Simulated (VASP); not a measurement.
# Sc2BeTe4 (P-6m2) in VASP: notebook

The runs below take Sc2BeTe4 through single point, with PBE.

Program: VASP 6.6.1. These are calculated values, not measurements. Logs are shortened: lines on timing, memory, paths and dates and some standing lists are left out, and cuts for length are marked.

### Step 1. The cell of the first run

Symmetry: P-6m2, No. 187, hexagonal system. Conventional cell: a = 5.100 Å, b = 5.100 Å, c = 8.945 Å, α = 90.00°, β = 90.00°, γ = 120.00°. Within 3.4 Å of Sc (site symmetry -6m2) lie 2 Te at 2.56 Å and 3 Be at 2.94 Å. Sc (site symmetry -6m2) has 2 Te at 1.92 Å within 2.5 Å. Within 3.7 Å of Be (site symmetry -6m2) lie 2 Te at 2.81 Å and 3 Sc at 2.94 Å. Within 3.7 Å of Te (site symmetry 3m) lie 1 Be at 2.81 Å and 4 Te at 2.96 to 3.33 Å and 3 Sc at 3.38 Å. Te (site symmetry 3m) has 2 Sc at 1.92 to 2.56 Å within 2.6 Å.

The cell was generated, and may not be a known phase.

### Step 2. Single point, PBE

INCAR

```
PREC     = Accurate       # precision mode
ENCUT    = 520            # plane-wave cutoff, eV
EDIFF    = 1E-7           # SCF threshold, eV
ISMEAR   = 0              # smearing method
SIGMA    = 0.1            # smearing width, eV
LREAL    = F              # projectors in reciprocal space
LASPH    = T              # aspherical terms in the spheres
NELM     = 60             # most SCF steps
ALGO     = Fast           # electronic algorithm
ISIF     = 2              # what is computed and relaxed
LWAVE    = F              # write WAVECAR
LCHARG   = F              # write CHGCAR
GGA      = PE             # functional
NBANDS   = 33             # bands
```

KPOINTS

```
Automatic mesh
0
Gamma
  6 6 2
```

POSCAR

```
Sc2BeTe4
1.0
    5.0998156200      0.0000000000      0.0000000000
   -2.5499078100      4.4165698800      0.0000000000
    0.0000000000      0.0000000000      8.9452893700
Sc Be Te
2 1 4
Direct
    0.3333333300      0.6666666700      0.5000000000
    0.3333333300      0.6666666700      0.0000000000
    0.6666666700      0.3333333300      0.5000000000
    0.6666666700      0.3333333300      0.1861160900
    0.6666666700      0.3333333300      0.8138839100
    0.3333333300      0.6666666700      0.2142884800
    0.3333333300      0.6666666700      0.7857115200
```

Potentials or basis: VASP PAW PBE potentials, release 64 (Sc_sv, Be, Te).

On the command line:

```
$ cat potpaw_PBE.64/Sc_sv/POTCAR potpaw_PBE.64/Be/POTCAR potpaw_PBE.64/Te/POTCAR > POTCAR
$ mpirun -np 1 vasp_std > vasp.out
```

OUTCAR:

```text
PREC = Accurate
   ENCUT = 520
   EDIFF = 1E-7
   ISMEAR = 0
   LREAL = F
   LASPH = T
   NELM = 60
   ISIF = 2
   GGA = PE

 ion  position               nearest neighbor table
   1  0.333  0.667  0.500-   6 2.56   7 2.56
   2  0.333  0.667  0.000-   6 1.92   7 1.92   4 3.38   5 3.38   4 3.38   5 3.38   4 3.38   5 3.38

   3  0.667  0.333  0.500-   4 2.81   5 2.81
   4  0.667  0.333  0.186-   3 2.81   6 2.96   6 2.96   6 2.96   5 3.33   2 3.38   2 3.38   2 3.38

   5  0.667  0.333  0.814-   3 2.81   7 2.96   7 2.96   7 2.96   4 3.33   2 3.38   2 3.38   2 3.38

   6  0.333  0.667  0.214-   2 1.92   1 2.56   4 2.96   4 2.96   4 2.96
   7  0.333  0.667  0.786-   2 1.92   1 2.56   5 2.96   5 2.96   5 2.96

  LATTYP: Found a hexagonal cell.
 ALAT       =     5.0998156200
 C/A-ratio  =     1.7540417216

  Lattice vectors:

 A1 = (   5.0998156200,   0.0000000000,   0.0000000000)
 A2 = (  -2.5499078100,   4.4165698800,   0.0000000000)
 A3 = (   0.0000000000,   0.0000000000,   8.9452893700)

Analysis of symmetry for initial positions (statically):
=====================================================================
 Subroutine PRICEL returns:
 Original cell was already a primitive cell.

 Routine SETGRP: Setting up the symmetry group for a
 hexagonal supercell.

 Subroutine GETGRP returns: Found 12 space group operations
 (whereof 12 operations were pure point group operations)
 out of a pool of 24 trial point group operations.

The static configuration has the point symmetry D_3h.

Analysis of symmetry for dynamics (positions and initial velocities):
=====================================================================
 Subroutine PRICEL returns:
 Original cell was already a primitive cell.

 Routine SETGRP: Setting up the symmetry group for a
 hexagonal supercell.

 Subroutine GETGRP returns: Found 12 space group operations
 (whereof 12 operations were pure point group operations)
 out of a pool of 24 trial point group operations.

The dynamic configuration has the point symmetry D_3h.

 Subroutine INISYM returns: Found 12 space group operations
 (whereof 12 operations are pure point group operations),
 and found     1 'primitive' translations

----------------------------------------------------------------------------------------

                                     Primitive cell

  volume of cell :     201.4809

  direct lattice vectors                    reciprocal lattice vectors
     5.099815620  0.000000000  0.000000000     0.196085520  0.113210028  0.000000000
    -2.549907810  4.416569880  0.000000000     0.000000000  0.226420056  0.000000000
     0.000000000  0.000000000  8.945289370     0.000000000  0.000000000  0.111790682

  length of vectors
     5.099815620  5.099815619  8.945289370     0.226420056  0.226420056  0.111790682

  position of ions in fractional coordinates (direct lattice)
     0.333333330  0.666666670  0.500000000
     0.333333330  0.666666670  0.000000000
     0.666666670  0.333333330  0.500000000
     0.666666670  0.333333330  0.186116090
     0.666666670  0.333333330  0.813883910
     0.333333330  0.666666670  0.214288480
     0.333333330  0.666666670  0.785711520

  ion indices of the primitive-cell ions
   primitive index   ion index
                 1           1
                 2           2
                 3           3
                 4           4
                 5           5
                 6           6
                 7           7

----------------------------------------------------------------------------------------

 KPOINTS: Automatic mesh

Automatic generation of k-mesh.
 Grid dimensions read from file:
 generate k-points for:    6    6    2

 Generating k-lattice:

  Cartesian coordinates                     Fractional coordinates (reciprocal lattice)
     0.032680920  0.018868338  0.000000000     0.166666667 -0.000000000  0.000000000
     0.000000000  0.037736676  0.000000000     0.000000000  0.166666667  0.000000000
     0.000000000  0.000000000  0.055895341     0.000000000  0.000000000  0.500000000

  Length of vectors
     0.037736676  0.037736676  0.055895341

  Shift w.r.t. Gamma in fractional coordinates (k-lattice)
     0.000000000  0.000000000  0.000000000

 Subroutine IBZKPT returns following result:
 ===========================================

 Found     14 irreducible k-points:

 Following reciprocal coordinates:
            Coordinates               Weight
  0.000000  0.000000  0.000000      1.000000
  0.166667 -0.000000  0.000000      6.000000
  0.333333 -0.000000  0.000000      6.000000
  0.500000 -0.000000  0.000000      3.000000
  0.166667  0.166667  0.000000      6.000000
  0.333333  0.166667  0.000000     12.000000
  0.333333  0.333333  0.000000      2.000000
  0.000000  0.000000  0.500000      1.000000
  0.166667 -0.000000  0.500000      6.000000
  0.333333 -0.000000  0.500000      6.000000
  0.500000 -0.000000  0.500000      3.000000
  0.166667  0.166667  0.500000      6.000000
  0.333333  0.166667  0.500000     12.000000
  0.333333  0.333333  0.500000      2.000000
   k-points           NKPTS =     14   k-points in BZ     NKDIM =     14   number of bands    NBANDS=     33
   number of dos      NEDOS =    301   number of ions     NIONS =      7
   total plane-waves  NPLWV = 112000
   dimension x,y,z NGX =    40 NGY =   40 NGZ =   70
   dimension x,y,z NGXF=    80 NGYF=   80 NGZF=  140
   ions per type =               2   1   4
   NGX,Y,Z   is equivalent  to a cutoff of  13.04, 13.04, 13.01 a.u.
   NGXF,Y,Z  is equivalent  to a cutoff of  26.08, 26.08, 26.02 a.u.
 SYSTEM =  unknown system
   PREC   = accura    normal or accurate (medium, high low for compatibility)
   ISTART =      0    job   : 0-new  1-cont  2-samecut
   ICHARG =      2    charge: 1-file 2-atom 10-const
   ISPIN  =      1    spin polarized calculation?
   LNONCOLLINEAR =      F non collinear calculations
   LSORBIT =      F    spin-orbit coupling
   LASPH  =      T    aspherical Exc in radial PAW
   ENCUT  =  520.0 eV  38.22 Ry    6.18 a.u.   9.48  9.48 16.63*2*pi/ulx,y,z
   NELM   =     60;   NELMIN=  2; NELMDL= -5     # of ELM steps
   EDIFF  = 0.1E-06   stopping-criterion for ELM
   LREAL  =      F    real-space projection
   EDIFFG = 0.1E-05   stopping-criterion for IOM
   NSW    =      0    number of steps for IOM
   IBRION =     -1    ionic relax: 0-MD 1-quasi-New 2-CG
   NFREE  =      0    steps in history (QN), initial steepest desc. (CG)
   ISIF   =      2    stress and relaxation
   ISYM   =      2    0-nonsym 1-usesym 2-fastsym
   POTIM  = 0.5000    time-step for ionic-motion
   TEBEG  =    0.0;   TEEND  =   0.0 temperature during run
   PSTRESS=    0.0 pullay stress
   NELECT =      48.0000    total number of electrons
   NUPDOWN=      -1.0000    fix difference up-down
   EMIN   =  10.00;   EMAX   =-10.00  energy-range for DOS
   EFERMI =   0.00;   METHOD = LEGACY
   ISMEAR =     0;   SIGMA  =   0.10  broadening in eV -4-tet -1-fermi 0-gaus
   EFERMI_NEDOS =   21; number of points for ismear=-14 and -15
   IALGO  =     68    algorithm
   IMIX   =      4    mixing-type and parameters
     AMIX     =   0.40;   BMIX     =  1.00
     AMIX_MAG =   1.60;   BMIX_MAG =  1.00
  volume/ion in A,a.u.               =      28.78       194.24
  Fermi-wavevector in a.u.,A,eV,Ry     =   1.014870  1.917827 14.013483  1.029962
  Thomas-Fermi vector in A             =   2.148123
   LORBIT       =      0    0 simple, 1 ext, 2 COOP (PROOUT), +10 PAW based schemes
   GGA     = PE    functional components
   LHFCALC =     F    Hartree Fock is set to
   AEXX    =    0.0000 exact exchange contribution
   IVDW    =     0    specifies the selected vdW correction
   LEPSILON=     F    determine dielectric tensor
   LRPA    =     F    only Hartree local field effects (RPA)
 non-spin polarized calculation
 RMM-DIIS sequential band-by-band and
 Gauss-broadening in eV      SIGMA  =   0.10
  energy-cutoff  :      520.00
  volume of cell :      201.48
 maximum number of plane-waves:      5470
 NGX is ok and might be reduce to    40

 number of electron      48.0000004 magnetization

 Free energy of the ion-electron system (eV)
  ---------------------------------------------------
  ext. energy  EPLUGINS =         0.00000000
  ---------------------------------------------------
  free energy    TOTEN  =       -11.76475168 eV

  energy without entropy =      -11.72306329  energy(sigma->0) =      -11.74390748

 E-fermi :   5.2963     XC(G=0):  -8.8486

 val. band max:        5.2854669412   @ k =   0.3333   0.1667   0.0000
 cond. band min:       5.3077161648   @ k =   0.3333  -0.0000   0.0000
 fundamental gap:      0.0222492237
 Fermi energy:         5.2963271655

 k-point     1 :       0.0000    0.0000    0.0000
  band No.  band energies     occupation
      1     -44.7684      2.00000
      2     -43.7356      2.00000
      3     -24.2719      2.00000
      4     -23.4792      2.00000
      5     -23.4340      2.00000
      6     -23.4340      2.00000
[... 25 lines left out ...]
     32       7.9174      0.00000
     33       8.5702      0.00000

 k-point     2 :       0.1667   -0.0000    0.0000
  band No.  band energies     occupation
      1     -44.7684      2.00000
      2     -43.7355      2.00000
      3     -24.2716      2.00000
      4     -23.4791      2.00000
      5     -23.4344      2.00000
      6     -23.4341      2.00000
[... 25 lines left out ...]
     32       7.9406      0.00000
     33       7.9789      0.00000
[... 394 lines left out ...]
     32       7.3229      0.00000
     33       7.5883      0.00000

 k-point    14 :       0.3333    0.3333    0.5000
  band No.  band energies     occupation
      1     -44.7683      2.00000
      2     -43.7355      2.00000
      3     -24.2703      2.00000
      4     -23.4792      2.00000
      5     -23.4352      2.00000
      6     -23.4351      2.00000
[... 25 lines left out ...]
     32       7.5996      0.00000
     33       8.3303      0.00000

------------------------ aborting loop because EDIFF is reached ----------------------------------------

  FORCE on cell =-STRESS in cart. coord.  units (eV):
  Direction    XX          YY          ZZ          XY          YZ          ZX
  --------------------------------------------------------------------------------------
  -------------------------------------------------------------------------------------
  Total        9.4906976      9.4906976    100.3067133      0.0000000      0.0000000      0.0000000
  in kB       75.4700683     75.4700682    797.6394172      0.0000000      0.0000000      0.0000000
  external PRESSURE =     316.1931846 kB  Pullay stress =       0.0000000 kB

 VOLUME and BASIS-vectors are now :
 -----------------------------------------------------------------------------
  energy-cutoff  :      520.00
  volume of cell :      201.48
      direct lattice vectors                 reciprocal lattice vectors
     5.099815620  0.000000000  0.000000000     0.196085520  0.113210028  0.000000000
    -2.549907810  4.416569880  0.000000000     0.000000000  0.226420056  0.000000000
     0.000000000  0.000000000  8.945289370     0.000000000  0.000000000  0.111790682

 POSITION                                       TOTAL-FORCE (eV/Angst)
 -----------------------------------------------------------------------------------
     -0.00000      2.94438      4.47264        -0.000000     -0.000000     -0.000000
     -0.00000      2.94438      0.00000         0.000000      0.000000     -0.000000
      2.54991      1.47219      4.47264        -0.000000      0.000000     -0.000000
      2.54991      1.47219      1.66486        -0.000000     -0.000000     -0.008678
      2.54991      1.47219      7.28043        -0.000000     -0.000000      0.008678
     -0.00000      2.94438      1.91687        -0.000000      0.000000     21.550187
     -0.00000      2.94438      7.02842        -0.000000      0.000000    -21.550187
 -----------------------------------------------------------------------------------
    total drift:                                0.000079     -0.000046     -0.000000

  FREE ENERGIE OF THE ION-ELECTRON SYSTEM (eV)
  ---------------------------------------------------
  free  energy   TOTEN  =       -11.7647516812 eV

  energy  without entropy=      -11.7230632883  energy(sigma->0) =      -11.74390748
```

Run time: 4.1 min. Hardware: 1 thread of Oxide Virtual Turin-like, shared host; peak memory 0.34 GiB.

Results:

- Free energy: -11.7648 eV
- Pressure: 31.6 GPa
- Largest force: 21.550 eV/Å
- Band gap on the k mesh: zero (bands 24 and 25 overlap by 0.31 eV)

Forces on the atoms (eV/Å):
```
Sc    0.000   0.000   0.000
Sc    0.000   0.000   0.000
Be    0.000   0.000   0.000
Te    0.000   0.000  -0.009
Te    0.000   0.000   0.009
Te    0.000   0.000  21.550
Te    0.000   0.000 -21.550
```

Caveat: atoms lie so close that the PAW spheres overlap strongly, which falsifies energies and pressures; the stress differs along the axes, from 8 to 80 GPa; semilocal functionals underestimate gaps, and a narrow one can read as zero; spin-orbit coupling is left out, which moves the levels of the heavy elements; forces of over 1 eV/Å act on the atoms, so gaps and moduli don't describe the material at rest.

### Step 3. Single point, PBE

This run uses another cell than the first one, of 33.08 Å³/atom.

INCAR

```
SYSTEM = Sc2BeTe4
PREC = Accurate
ENCUT = 520
EDIFF = 1E-6
ISMEAR = 0
SIGMA = 0.1
LREAL = .FALSE.
LASPH = .TRUE.
NELM = 80
ALGO = Normal
ISIF = 2
LWAVE = .FALSE.
LCHARG = .FALSE.
GGA = PE
NBANDS = 33
```

KPOINTS

```
Automatic mesh
0
G
  6 6 2
  0 0 0
```

POSCAR

```
Sc2BeTe4
1.0
    4.4778605141      0.0000000000      0.0000000000
   -2.2389302571      3.8779409598      0.0000000000
    0.0000000000      0.0000000000     13.3353552944
Sc Be Te
2 1 4
Direct
    0.3333333333      0.6666666667      0.5000000000
    0.3333333333      0.6666666667      0.0000000000
    0.6666666667      0.3333333333      0.5000000000
    0.6666666667      0.3333333333      0.1134691565
    0.6666666667      0.3333333333      0.8865308435
    0.3333333333      0.6666666667      0.3018458677
    0.3333333333      0.6666666667      0.6981541323
```

Potentials or basis: VASP PAW PBE potentials, release 64 (Sc_sv, Be, Te).

On the command line:

```
$ cat potpaw_PBE.64/Sc_sv/POTCAR potpaw_PBE.64/Be/POTCAR potpaw_PBE.64/Te/POTCAR > POTCAR
$ mpirun -np 1 vasp_std > vasp.out
```

Wall time 3.5 min (1 thread of Oxide Virtual Turin-like, shared host); peak memory 0.37 GiB.

The run converged. Its results:

```yaml
Free_energy: -28.2420 eV
Pressure: -0.1 GPa
Largest_force: 0.017 eV/Å
Band_gap_on_the_k_mesh: zero (bands 24 and 25 overlap by 0.42 eV)
```

Forces in eV/Å, atoms in the order of the input:
```
Sc   0.000  0.000  0.000
Sc   0.000  0.000  0.000
Be   0.000  0.000  0.000
Te   0.000  0.000  0.017
Te   0.000  0.000 -0.017
Te   0.000  0.000 -0.009
Te   0.000  0.000  0.009
```

Stress tensor (GPa, compression positive):
```
-0.10  0.00  0.00
 0.00 -0.10  0.00
 0.00  0.00  0.04
```

Levels at points of the mesh, in eV from the Fermi level:
| k point | band 20 | band 21 | band 22 | band 23 | band 24 | band 25 | band 26 | band 27 | band 28 | band 29 |
| --- | --- | --- | --- | --- | --- | --- | --- | --- | --- | --- |
| (0.00, 0.00, 0.00) | -0.92 | -0.04 | -0.04 | -0.03 | -0.03 | 0.41 | 0.41 | 0.93 | 1.32 | 1.90 |
| (0.50, 0.00, 0.00) | -1.77 | -0.96 | -0.41 | -0.39 | -0.36 | 0.20 | 0.39 | 0.76 | 1.41 | 1.43 |
| (0.00, 0.00, 0.50) | -0.89 | -0.18 | -0.18 | 0.04 | 0.04 | 0.50 | 0.50 | 1.04 | 1.38 | 1.91 |
| (0.50, 0.00, 0.50) | -1.77 | -0.82 | -0.81 | -0.50 | -0.28 | -0.26 | 0.87 | 1.01 | 1.45 | 1.48 |

Caveat: semilocal functionals underestimate gaps, and a narrow one can read as zero; spin-orbit coupling is left out, which moves the levels of the heavy elements.

### Step 4. Single point, PBE

This run uses another cell than the first one, of 33.01 Å³/atom.

INCAR

```
PREC = Accurate
ENCUT = 520
EDIFF = 1E-6
ISMEAR = 0
SIGMA = 0.1
LREAL = False
LASPH = True
NELM = 80
ALGO = Fast
ISIF = 2
LWAVE = False
LCHARG = True
GGA = PE
LELF = True
LVHAR = True
NBANDS = 33
```

KPOINTS

```
regular mesh
0
Gamma
  12 12 4
```

POSCAR

```
Sc2BeTe4
1.0
    4.4548077556      0.0000000000      0.0000000000
   -2.2274038778      3.8579766853      0.0000000000
    0.0000000000      0.0000000000     13.4442242755
Sc Be Te
2 1 4
Direct
    0.3333333333      0.6666666667      0.5000000000
    0.3333333333      0.6666666667      0.0000000000
    0.6666666667      0.3333333333      0.5000000000
    0.6666666667      0.3333333333      0.1131294038
    0.6666666667      0.3333333333      0.8868705962
    0.3333333333      0.6666666667      0.3032229076
    0.3333333333      0.6666666667      0.6967770924
```

On the command line:

```
$ cat potpaw_PBE.64/Sc_sv/POTCAR potpaw_PBE.64/Be/POTCAR potpaw_PBE.64/Te/POTCAR > POTCAR
$ mpirun -np 1 vasp_std > vasp.out
```

It took 15 min on 1 thread of Oxide Virtual Turin-like, shared host; peak memory 0.58 GiB.

It converged, with:

| Property | Result |
| --- | --- |
| Free energy | -28.2306 eV |
| Pressure | 0.0 GPa |
| Largest force | 0.018 eV/Å |
| Band gap on the k mesh | zero (bands 24 and 25 overlap by 0.40 eV) |

Forces in eV/Å, atoms in the order of the input:
```
Sc   0.000  0.000  0.000
Sc   0.000  0.000  0.000
Be   0.000  0.000  0.000
Te   0.000  0.000  0.018
Te   0.000  0.000 -0.018
Te   0.000  0.000 -0.011
Te   0.000  0.000  0.011
```

Levels at points of the mesh, in eV from the Fermi level:
| k point | band 22 | band 23 | band 24 | band 25 | band 26 | band 27 |
| --- | --- | --- | --- | --- | --- | --- |
| (0.00, 0.00, 0.00) | 0.00 | 0.00 | 0.00 | 0.44 | 0.44 | 0.95 |
| (0.50, 0.00, 0.00) | -0.40 | -0.39 | -0.32 | 0.19 | 0.39 | 0.78 |
| (0.00, 0.00, 0.50) | -0.12 | 0.07 | 0.07 | 0.53 | 0.53 | 1.05 |
| (0.50, 0.00, 0.50) | -0.78 | -0.46 | -0.26 | -0.26 | 0.88 | 1.00 |

Caveat: semilocal functionals underestimate gaps, and a narrow one can read as zero; spin-orbit coupling is left out, which moves the levels of the heavy elements.

### Step 5. The runs side by side

| cell | k mesh | gap on the mesh (eV) | pressure (GPa) | largest force (eV/Å) |
| --- | --- | --- | --- | --- |
| a = 5.100, b = 5.100, c = 8.945 Å, angles 90.0, 90.0, 120.0°, 7 atoms, atomic positions A | 6 × 6 × 2 | none | 31.6 | 21.55 |
| a = 4.478, b = 4.478, c = 13.335 Å, angles 90.0, 90.0, 120.0°, 7 atoms, atomic positions B | 6 × 6 × 2 | none | -0.1 | 0.02 |
| a = 4.455, b = 4.455, c = 13.444 Å, angles 90.0, 90.0, 120.0°, 7 atoms, atomic positions C | 12 × 12 × 4 | none | 0.0 | 0.02 |

Alike in all rows: task single point; level PBE; potentials or basis VASP PAW PBE potentials, release 64 (Sc_sv, Be, Te); no spin polarisation; cutoff (eV) 520; smearing gaussian 0.1 eV.

Caveats: semilocal functionals underestimate gaps, and a narrow one can read as zero; spin-orbit coupling is left out, which moves the levels of the heavy elements; atoms lie so close that the PAW spheres overlap strongly, which falsifies energies and pressures (at least some runs); the stress differs along the axes, from 8 to 80 GPa (at least some runs); forces of over 1 eV/Å act on the atoms, so gaps and moduli don't describe the material at rest (at least some runs).

Absolute energies hang on the potentials; compare differences alone.

The gap in the log of VASP goes by the Fermi energy; the results here count the filled bands.